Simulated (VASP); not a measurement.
Crystal: Be2Sn.

```
Sn Be
1.0
     0.00000    2.90157    2.90157
     2.90157    0.00000    2.90157
     2.90157    2.90157    0.00000
Sn Be
1 2
Direct
  0.00000 0.00000 0.00000
  0.25000 0.25000 0.25000
  0.75000 0.75000 0.75000
```

Base run:

| Quantity | Value |
| --- | --- |
| Program | VASP 6.6.1 |
| Functional | PBE |
| Potentials or basis | VASP PAW PBE potentials, release 64 (Sn_d, Be) |
| Cutoff | 600 eV |
| k mesh | 6 × 6 × 6 |
| Occupations | fermi-dirac, width 0.02 eV |
| Spin | no spin polarisation |

Its results: band gap on the k mesh zero (bands 9 and 10 overlap by 1.26 eV); pressure 0.3 GPa.

**Question.** The run is repeated on the same cell with these changes: functional from PBE to r2SCAN; cutoff from 600 eV to 660 eV. What comes out?

**Answer.** Band gap on the k mesh zero (bands 9 and 10 overlap by 1.37 eV); pressure -0.1 GPa.

Caveats: the structure was generated, so it needn't be the stable form of Be2Sn; spin-orbit coupling is left out, which moves the levels of the heavy elements; the PAW data sets were made with another functional, which shifts forces and pressure a little (at least some runs).

Wall-clock times with 3 atoms in the input: PBE single point, 16 s on one MPI rank of Intel Xeon (Emerald Rapids); r2SCAN single point, 52 s on one MPI rank of Intel Xeon 8481C. Launch command: `mpirun -np 1 vasp_std > vasp.out`. The times give a sense of scale, and aren't a controlled comparison. The hosts were shared with other jobs, which can slow a run.
